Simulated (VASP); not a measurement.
# Be3CdO4 (Pm-3m) in VASP: a series of runs

The runs below take Be3CdO4 through single point, relaxation of cell and atoms, with PBE.

Program: VASP 6.6.1. These are calculated values, not measurements. Logs are shortened: lines on timing, memory, paths and dates and some standing lists are left out, and cuts for length are marked.

### 1 The cell of the first run

Symmetry: Pm-3m, No. 221, cubic system. Conventional cell: a = 4.149 Å, b = 4.149 Å, c = 4.149 Å, α = 90.00°, β = 90.00°, γ = 90.00°. Be (site symmetry 4/mmm) has 6 O at 2.07 Å within 2.7 Å. Cd (site symmetry m-3m) has 6 O at 2.07 Å within 2.7 Å. O (site symmetry 4/mmm) has 4 Be at 2.07 Å and 2 Cd at 2.07 Å within 2.7 Å. Within 2.7 Å of O (site symmetry m-3m) lie 6 Be at 2.07 Å.

The cell was generated, and may not be a known phase.

### 2 Single point, PBE

Input file INCAR:

```
SYSTEM = Be3CdO4
PREC = Accurate
ENCUT = 600
EDIFF = 1E-6
ISMEAR = 0
SIGMA = 0.15
LREAL = .False.
LASPH = .True.
NELM = 120
ALGO = Normal
ISIF = 2
LWAVE = .False.
LCHARG = .True.
GGA = PE
LELF = .True.
LVHAR = .True.
NBANDS = 31
GGA_COMPAT = .False.
```

Input file KPOINTS:

```
regular mesh
0
Gamma
  3 3 3
  0 0 0
```

Input file POSCAR:

```
Be3CdO4
1.0
    4.1485915186      0.0000000000      0.0000000000
    0.0000000000      4.1485915186      0.0000000000
    0.0000000000      0.0000000000      4.1485915186
Be Cd O
3 1 4
Direct
    0.5000000000      0.0000000000      0.0000000000
    0.0000000000      0.5000000000      0.0000000000
    0.0000000000      0.0000000000      0.5000000000
    0.5000000000      0.5000000000      0.5000000000
    0.0000000000      0.5000000000      0.5000000000
    0.5000000000      0.0000000000      0.5000000000
    0.5000000000      0.5000000000      0.0000000000
    0.0000000000      0.0000000000      0.0000000000
```

Potentials or basis: VASP PAW PBE potentials, release 64 (Be, Cd, O).

Launch:

```sh
cat potpaw_PBE.64/Be/POTCAR potpaw_PBE.64/Cd/POTCAR potpaw_PBE.64/O/POTCAR > POTCAR
mpirun -np 1 vasp_std > vasp.out
```

OUTCAR:

```text
SYSTEM = Be3CdO4
   PREC = Accurate
   ENCUT = 600
   EDIFF = 1E-6
   ISMEAR = 0
   LREAL = .False.
   LASPH = .True.
   NELM = 120
   ISIF = 2
   GGA = PE

 ion  position               nearest neighbor table
   1  0.500  0.000  0.000-   6 2.07   7 2.07   8 2.07   6 2.07   7 2.07   8 2.07   4 2.93   4 2.93
                             4 2.93   4 2.93
   2  0.000  0.500  0.000-   5 2.07   7 2.07   8 2.07   5 2.07   8 2.07   7 2.07   4 2.93   4 2.93
                             4 2.93   4 2.93
   3  0.000  0.000  0.500-   5 2.07   6 2.07   8 2.07   8 2.07   5 2.07   6 2.07   4 2.93   4 2.93
                             4 2.93   4 2.93
   4  0.500  0.500  0.500-   5 2.07   6 2.07   7 2.07   7 2.07   6 2.07   5 2.07   1 2.93   2 2.93
                             1 2.93   1 2.93   3 2.93   2 2.93   1 2.93   2 2.93   3 2.93   3 2.93
   5  0.000  0.500  0.500-   2 2.07   3 2.07   4 2.07   2 2.07   3 2.07   4 2.07
   6  0.500  0.000  0.500-   1 2.07   3 2.07   4 2.07   1 2.07   4 2.07   3 2.07
   7  0.500  0.500  0.000-   1 2.07   2 2.07   4 2.07   4 2.07   1 2.07   2 2.07
   8  0.000  0.000  0.000-   1 2.07   2 2.07   3 2.07   3 2.07   2 2.07   1 2.07

  LATTYP: Found a simple cubic cell.
 ALAT       =     4.1485915186

  Lattice vectors:

 A1 = (   4.1485915186,   0.0000000000,   0.0000000000)
 A2 = (   0.0000000000,   4.1485915186,   0.0000000000)
 A3 = (   0.0000000000,   0.0000000000,   4.1485915186)

Analysis of symmetry for initial positions (statically):
=====================================================================
 Subroutine PRICEL returns:
 Original cell was already a primitive cell.

 Routine SETGRP: Setting up the symmetry group for a
 simple cubic supercell.

 Subroutine GETGRP returns: Found 48 space group operations
 (whereof 48 operations were pure point group operations)
 out of a pool of 48 trial point group operations.

The static configuration has the point symmetry O_h .

Analysis of symmetry for dynamics (positions and initial velocities):
=====================================================================
 Subroutine PRICEL returns:
 Original cell was already a primitive cell.

 Routine SETGRP: Setting up the symmetry group for a
 simple cubic supercell.

 Subroutine GETGRP returns: Found 48 space group operations
 (whereof 48 operations were pure point group operations)
 out of a pool of 48 trial point group operations.

The dynamic configuration has the point symmetry O_h .

 Subroutine INISYM returns: Found 48 space group operations
 (whereof 48 operations are pure point group operations),
 and found     1 'primitive' translations

----------------------------------------------------------------------------------------

                                     Primitive cell

  volume of cell :      71.4006

  direct lattice vectors                    reciprocal lattice vectors
     4.148591519  0.000000000  0.000000000     0.241045665  0.000000000  0.000000000
     0.000000000  4.148591519  0.000000000     0.000000000  0.241045665  0.000000000
     0.000000000  0.000000000  4.148591519     0.000000000  0.000000000  0.241045665

  length of vectors
     4.148591519  4.148591519  4.148591519     0.241045665  0.241045665  0.241045665

  position of ions in fractional coordinates (direct lattice)
     0.500000000  0.000000000  0.000000000
     0.000000000  0.500000000  0.000000000
     0.000000000  0.000000000  0.500000000
     0.500000000  0.500000000  0.500000000
     0.000000000  0.500000000  0.500000000
     0.500000000  0.000000000  0.500000000
     0.500000000  0.500000000  0.000000000
     0.000000000  0.000000000  0.000000000

  ion indices of the primitive-cell ions
   primitive index   ion index
                 1           1
                 2           2
                 3           3
                 4           4
                 5           5
                 6           6
                 7           7
                 8           8

----------------------------------------------------------------------------------------

 KPOINTS: regular mesh

Automatic generation of k-mesh.
 Grid dimensions read from file:
 generate k-points for:    3    3    3

 Generating k-lattice:

  Cartesian coordinates                     Fractional coordinates (reciprocal lattice)
     0.080348555  0.000000000  0.000000000     0.333333333  0.000000000  0.000000000
     0.000000000  0.080348555  0.000000000     0.000000000  0.333333333  0.000000000
     0.000000000  0.000000000  0.080348555     0.000000000  0.000000000  0.333333333

  Length of vectors
     0.080348555  0.080348555  0.080348555

  Shift w.r.t. Gamma in fractional coordinates (k-lattice)
     0.000000000  0.000000000  0.000000000

 Subroutine IBZKPT returns following result:
 ===========================================

 Found      4 irreducible k-points:

 Following reciprocal coordinates:
            Coordinates               Weight
[... 107 lines left out ...]
     28      14.1536      0.00000
     29      15.0397      0.00000
     30      15.0397      0.00000
     31      15.0397      0.00000

 k-point     2 :       0.3333    0.0000    0.0000
  band No.  band energies     occupation
      1     -14.4718      2.00000
      2     -13.6317      2.00000
      3     -13.3435      2.00000
      4     -12.9648      2.00000
      5      -2.9901      2.00000
      6      -2.4596      2.00000
      7      -2.4596      2.00000
      8      -1.5278      2.00000
      9      -1.0008      2.00000
     10      -1.0008      2.00000
     11      -0.6433      2.00000
     12      -0.3081      2.00000
     13       0.3703      2.00000
     14       0.3703      2.00000
     15       0.6993      2.00000
     16       0.9080      2.00000
     17       1.4816      2.00000
     18       1.4816      2.00000
     19       2.3153      2.00000
     20       2.3153      2.00000
     21       2.9750      2.00000
     22       8.2959      0.00000
     23       9.8694      0.00000
     24      10.3144      0.00000
     25      12.0889      0.00000
     26      13.4734      0.00000
     27      13.7534      0.00000
     28      13.9044      0.00000
     29      13.9044      0.00000
     30      13.9826      0.00000
     31      14.0911      0.00000

 k-point     3 :       0.3333    0.3333    0.0000
  band No.  band energies     occupation
      1     -14.1343      2.00000
      2     -13.5417      2.00000
      3     -13.4197      2.00000
      4     -13.1671      2.00000
      5      -3.0950      2.00000
      6      -2.9101      2.00000
      7      -2.5646      2.00000
      8      -2.3436      2.00000
      9      -2.1575      2.00000
     10      -1.1503      2.00000
     11      -0.5844      2.00000
     12      -0.2127      2.00000
     13       0.5909      2.00000
     14       0.6332      2.00000
     15       1.2884      2.00000
     16       1.3051      2.00000
     17       1.6563      2.00000
     18       1.8223      2.00000
     19       1.9469      2.00000
     20       2.3704      2.00000
     21       4.9187      2.00000
     22       8.9951      0.00000
     23      10.4919      0.00000
     24      10.7743      0.00000
     25      11.3352      0.00000
     26      12.2445      0.00000
     27      12.6726      0.00000
     28      13.6958      0.00000
     29      13.7714      0.00000
     30      14.0315      0.00000
     31      14.0512      0.00000

 k-point     4 :       0.3333    0.3333    0.3333
  band No.  band energies     occupation
      1     -13.8535      2.00000
      2     -13.4106      2.00000
      3     -13.4106      2.00000
      4     -13.3575      2.00000
      5      -3.2363      2.00000
      6      -3.2363      2.00000
      7      -2.9932      2.00000
      8      -2.9754      2.00000
      9      -2.9754      2.00000
     10      -1.8398      2.00000
     11      -0.2689      2.00000
     12      -0.2689      2.00000
     13      -0.2000      2.00000
     14       1.6244      2.00000
     15       1.6244      2.00000
     16       1.7168      2.00000
     17       1.9485      2.00000
     18       2.5291      2.00000
     19       2.5291      2.00000
     20       4.8715      2.00000
     21       4.8715      2.00000
     22       8.6700      0.00000
     23      10.0533      0.00000
     24      10.0533      0.00000
     25      10.1558      0.00000
     26      12.1074      0.00000
     27      12.1074      0.00000
     28      13.5141      0.00000
     29      13.5395      0.00000
     30      13.5395      0.00000
     31      13.7961      0.00000

------------------------ aborting loop because EDIFF is reached ----------------------------------------

  FORCE on cell =-STRESS in cart. coord.  units (eV):
  Direction    XX          YY          ZZ          XY          YZ          ZX
  --------------------------------------------------------------------------------------
  -------------------------------------------------------------------------------------
  Total        0.8257580      0.8257580      0.8257580      0.0000000     -0.0000000      0.0000000
  in kB       18.5293998     18.5293998     18.5293998      0.0000000     -0.0000000      0.0000000
  external PRESSURE =      18.5293998 kB  Pullay stress =       0.0000000 kB

 VOLUME and BASIS-vectors are now :
 -----------------------------------------------------------------------------
  energy-cutoff  :      600.00
  volume of cell :       71.40
      direct lattice vectors                 reciprocal lattice vectors
     4.148591519  0.000000000  0.000000000     0.241045665  0.000000000  0.000000000
     0.000000000  4.148591519  0.000000000     0.000000000  0.241045665  0.000000000
     0.000000000  0.000000000  4.148591519     0.000000000  0.000000000  0.241045665

 POSITION                                       TOTAL-FORCE (eV/Angst)
 -----------------------------------------------------------------------------------
      2.07430      0.00000      0.00000         0.000000      0.000000      0.000000
      0.00000      2.07430      0.00000         0.000000      0.000000      0.000000
      0.00000      0.00000      2.07430         0.000000      0.000000      0.000000
      2.07430      2.07430      2.07430         0.000000      0.000000      0.000000
      0.00000      2.07430      2.07430         0.000000      0.000000      0.000000
      2.07430      0.00000      2.07430         0.000000      0.000000      0.000000
      2.07430      2.07430      0.00000         0.000000      0.000000      0.000000
      0.00000      0.00000      0.00000         0.000000      0.000000      0.000000
 -----------------------------------------------------------------------------------
    total drift:                                0.000000      0.000000      0.000000

  FREE ENERGIE OF THE ION-ELECTRON SYSTEM (eV)
  ---------------------------------------------------
  free  energy   TOTEN  =       -41.6550861531 eV

  energy  without entropy=      -41.6550861529  energy(sigma->0) =      -41.65508615
```

Wall time 11 s (1 thread of Intel Xeon 8481C, shared host); peak memory 0.2 GiB.

What came out:

```
Free energy            : -41.6551 eV
Pressure               : 1.9 GPa
Band gap on the k mesh : 1.29 eV (least direct gap 3.62 eV)
```

Levels at points of the mesh, in eV from the valence-band top:
| k point | band 18 | band 19 | band 20 | band 21 | band 22 | band 23 | band 24 | band 25 |
| --- | --- | --- | --- | --- | --- | --- | --- | --- |
| (0.00, 0.00, 0.00) | -3.87 | -2.33 | -2.33 | -2.33 | 1.29 | 4.04 | 4.04 | 6.35 |

Caveat: the k points lie up to 0.50 Å⁻¹ apart; an odd mesh through Γ misses points on the zone boundary, where band edges can lie.

### 3 Relaxation of cell and atoms, PBE

This run uses another cell than the first one, of 11.75 Å³/atom.

Input file INCAR:

```
PREC = Accurate ; ENCUT = 600
EDIFF = 1E-7 ; ISMEAR = 0
SIGMA = 0.15 ; LREAL = False
LASPH = True ; NELM = 120
ALGO = Normal ; ISIF = 3
LWAVE = False ; LCHARG = False
GGA = PE ; IBRION = 2
NSW = 36 ; EDIFFG = -0.08
GGA_COMPAT = False ; NELMIN = 4
```

Input file KPOINTS:

```
Automatic mesh
0
Gamma
  3 3 3
```

Input file POSCAR:

```
Be3CdO4
1.0
    4.5473954200      0.0000000000      0.0000000000
    0.0000000000      4.5473954200      0.0000000000
    0.0000000000      0.0000000000      4.5473954200
Be Cd O
3 1 4
Direct
    0.5000000000      0.0000000000      0.0000000000
    0.0000000000      0.5000000000      0.0000000000
    0.0000000000      0.0000000000      0.5000000000
    0.0000000000      0.0000000000      0.0000000000
    0.0000000000      0.5000000000      0.5000000000
    0.5000000000      0.0000000000      0.5000000000
    0.5000000000      0.5000000000      0.0000000000
    0.5000000000      0.5000000000      0.5000000000
```

Potentials or basis: VASP PAW PBE potentials, release 64 (Be, Cd, O).

Launch:

```sh
cat potpaw_PBE.64/Be/POTCAR potpaw_PBE.64/Cd/POTCAR potpaw_PBE.64/O/POTCAR > POTCAR
mpirun -np 1 vasp_std > vasp.out
```

It took 55 s on 1 thread of Intel Xeon 8481C, shared host; peak memory 0.22 GiB.

The run converged. Its results:

```
Free energy                           : -27.1781 eV
Relaxed volume                        : 10.17 Å³/atom
Relaxed cell                          : a = 4.333 Å, b = 4.333 Å, c = 4.333 Å, α = 90.00°, β = 90.00°, γ = 90.00°
Space group after relaxing (to 0.1 Å) : Pm-3m (No. 221)
Energy gained by relaxing             : 65.1 meV/atom
Ionic steps                           : 3
Pressure after relaxing               : -0.1 GPa
Band gap on the k mesh                : zero (bands 21 and 22 overlap by 1.29 eV)
```

The path:
```
step  energy change (eV)  largest force (eV/Å)  pressure (GPa)  volume (Å³)
   1              0.0000                0.0000          -11.55        94.03
   2             -0.5098                0.0000           -2.12        82.97
   3             -0.5211                0.0000           -0.11        81.37
```

Final structure:
```cif
data_structure
_symmetry_space_group_name_H-M 'P 1'
_symmetry_Int_Tables_number 1
_cell_length_a 4.3333
_cell_length_b 4.3333
_cell_length_c 4.3333
_cell_angle_alpha 90.000
_cell_angle_beta 90.000
_cell_angle_gamma 90.000
_cell_volume 81.37
loop_
_atom_site_label
_atom_site_type_symbol
_atom_site_fract_x
_atom_site_fract_y
_atom_site_fract_z
_atom_site_occupancy
Be1 Be 0.50000 0.00000 0.00000 1
Be2 Be 0.00000 0.50000 0.00000 1
Be3 Be 0.00000 0.00000 0.50000 1
Cd1 Cd 0.00000 0.00000 0.00000 1
O1 O 0.00000 0.50000 0.50000 1
O2 O 0.50000 0.00000 0.50000 1
O3 O 0.50000 0.50000 0.00000 1
O4 O 0.50000 0.50000 0.50000 1
```

Levels at points of the mesh, in eV from the Fermi level:
| k point | band 16 | band 17 | band 18 | band 19 | band 20 | band 21 | band 22 | band 23 | band 24 | band 25 |
| --- | --- | --- | --- | --- | --- | --- | --- | --- | --- | --- |
| (0.00, 0.00, 0.00) | -3.82 | -3.40 | -3.40 | -3.40 | 1.20 | 1.20 | 1.20 | 1.60 | 1.60 | 1.60 |

Caveat: the k points lie up to 0.48 Å⁻¹ apart in the final cell, too coarse for converged energies and pressures of a metal.

### 4 Relaxation of cell and atoms, PBE

This run uses another cell than the first one, of 10.43 Å³/atom.

Input file INCAR:

```
SYSTEM = Be3CdO4
PREC     = Accurate       ! precision mode
ENCUT    = 600            ! plane-wave cutoff, eV
EDIFF    = 1E-7           ! SCF threshold, eV
ISMEAR   = 0              ! smearing method
SIGMA    = 0.15           ! smearing width, eV
LREAL    = .FALSE.        ! projectors in reciprocal space
LASPH    = .TRUE.         ! aspherical terms in the spheres
NELM     = 120            ! most SCF steps
ALGO     = Normal         ! electronic algorithm
ISIF     = 3              ! what is computed and relaxed
LWAVE    = .FALSE.        ! write WAVECAR
LCHARG   = .FALSE.        ! write CHGCAR
GGA      = PE             ! functional
IBRION   = 2              ! ionic algorithm
NSW      = 36             ! ionic steps
EDIFFG   = -0.08          ! ionic threshold
GGA_COMPAT= .FALSE.      
NELMIN   = 4
```

Input file KPOINTS:

```
regular mesh
0
G
  3 3 3
  0 0 0
```

Input file POSCAR:

```
Be3CdO4
1.0
    4.3701556000      0.0000000000      0.0000000000
    0.0000000000      4.3701556000      0.0000000000
    0.0000000000      0.0000000000      4.3701556000
Be Cd O
3 1 4
Direct
    0.5000000000      0.0000000000      0.0000000000
    0.0000000000      0.5000000000      0.0000000000
    0.0000000000      0.0000000000      0.5000000000
    0.5000000000      0.5000000000      0.5000000000
    0.0000000000      0.5000000000      0.5000000000
    0.5000000000      0.0000000000      0.5000000000
    0.5000000000      0.5000000000      0.0000000000
    0.0000000000      0.0000000000      0.0000000000
```

Launch:

```sh
cat potpaw_PBE.64/Be/POTCAR potpaw_PBE.64/Cd/POTCAR potpaw_PBE.64/O/POTCAR > POTCAR
mpirun -np 1 vasp_std > vasp.out
```

Run time: 31 s. Hardware: 1 thread of Intel Xeon 8481C, shared host; peak memory 0.21 GiB.

It converged, with:

* Free energy: -41.6920 eV
* Relaxed volume: 9.01 Å³/atom
* Relaxed cell: a = 4.162 Å, b = 4.162 Å, c = 4.162 Å, α = 90.00°, β = 90.00°, γ = 90.00°
* Space group after relaxing (to 0.1 Å): Pm-3m (No. 221)
* Energy gained by relaxing: 99.8 meV/atom
* Ionic steps: 3
* Pressure after relaxing: 0.1 GPa
* Band gap on the k mesh: 1.27 eV (least direct gap 3.54 eV)

Step by step:
```tsv
step	energy change (eV)	largest force (eV/Å)	pressure (GPa)	volume (Å³)
1	0.0000	0.0000	-19.72	83.46
2	-0.7095	0.0000	9.27	68.89
3	-0.7984	0.0000	0.05	72.07
```

Final structure:
```cif
data_structure
_symmetry_space_group_name_H-M 'P 1'
_symmetry_Int_Tables_number 1
_cell_length_a 4.1615
_cell_length_b 4.1615
_cell_length_c 4.1615
_cell_angle_alpha 90.000
_cell_angle_beta 90.000
_cell_angle_gamma 90.000
_cell_volume 72.07
loop_
_atom_site_label
_atom_site_type_symbol
_atom_site_fract_x
_atom_site_fract_y
_atom_site_fract_z
_atom_site_occupancy
Be1 Be 0.50000 0.00000 0.00000 1
Be2 Be 0.00000 0.50000 0.00000 1
Be3 Be 0.00000 0.00000 0.50000 1
Cd1 Cd 0.50000 0.50000 0.50000 1
O1 O 0.00000 0.50000 0.50000 1
O2 O 0.50000 0.00000 0.50000 1
O3 O 0.50000 0.50000 0.00000 1
O4 O 0.00000 0.00000 0.00000 1
```

Levels at points of the mesh, in eV from the valence-band top:
```
           k point  band 18  band 19  band 20  band 21  band 22  band 23  band 24  band 25
(0.00, 0.00, 0.00)    -3.79    -2.27    -2.27    -2.27     1.27     4.03     4.03     6.30
```

Caveat: the k points lie up to 0.50 Å⁻¹ apart in the final cell; an odd mesh through Γ misses points on the zone boundary, where band edges can lie.

### 5 Overview

```csv
task,cell,gap on the mesh (eV),pressure (GPa),relaxed volume (Å³/atom)
single point,"a = 4.149 Å, 8 atoms, atomic positions A",1.29,1.9,-
relaxation of cell and atoms,"relaxed from a = 4.547 Å, 8 atoms, atomic positions B",none,-0.1,10.17
relaxation of cell and atoms,"relaxed from a = 4.370 Å, 8 atoms, atomic positions A",1.27,0.1,9.01
```

Alike in all rows: level PBE; potentials or basis VASP PAW PBE potentials, release 64 (Be, Cd, O); no spin polarisation; k mesh 3 × 3 × 3; cutoff (eV) 600; smearing gaussian 0.15 eV.

Caveats: all runs use coarse meshes; an odd mesh through Γ misses points on the zone boundary, where band edges can lie (at least some runs).

Total energies depend on the potentials used, so only differences within one code and one set of settings carry meaning.
